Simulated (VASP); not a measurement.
**Ba: single point with LDA**

The system is Ba.

```
CELL_PARAMETERS angstrom
4.04840 0.00000 0.00000
0.00000 4.04840 0.00000
0.00000 0.00000 4.04840
ATOMIC_POSITIONS crystal
Ba 0.50000 0.50000 0.50000
```

```yaml
Program: VASP 6.6.1
Task: single point
Functional: LDA
Potentials_or_basis: VASP PAW LDA potentials, release 64 (Ba_sv)
Cutoff: 500 eV
k_mesh: 6 × 6 × 6
Occupations: methfessel-paxton, width 0.05 eV
Spin: no spin polarisation
```

The pressure is -1.5 GPa. The band gap on the k mesh is zero (band 5 reaches 1.27 eV, above the bottom of band 6 at 1.20 eV).

Levels at points of the mesh, in eV from the Fermi level:
```csv
k point,band 1,band 2,band 3,band 4,band 5,band 6,band 7,band 8,band 9,band 10
"(0.00, 0.00, 0.00)",-29.21,-14.11,-14.11,-14.11,-2.66,-0.07,-0.07,4.44,4.44,4.44
"(0.50, 0.00, 0.00)",-29.16,-14.71,-14.06,-14.06,-0.91,0.44,0.65,2.39,2.39,4.68
"(0.50, 0.50, 0.00)",-29.12,-14.62,-14.62,-14.01,-0.93,0.42,2.83,2.83,3.00,3.00
"(0.50, 0.50, 0.50)",-29.08,-14.55,-14.55,-14.55,-0.07,-0.07,-0.07,3.90,5.94,5.94
```

Wall time 16 s on 1 thread of Intel Xeon 8259CL, on a shared host, peak memory 0.15 GiB.

Caveat: spin-orbit coupling is left out, which moves the levels of the heavy elements.
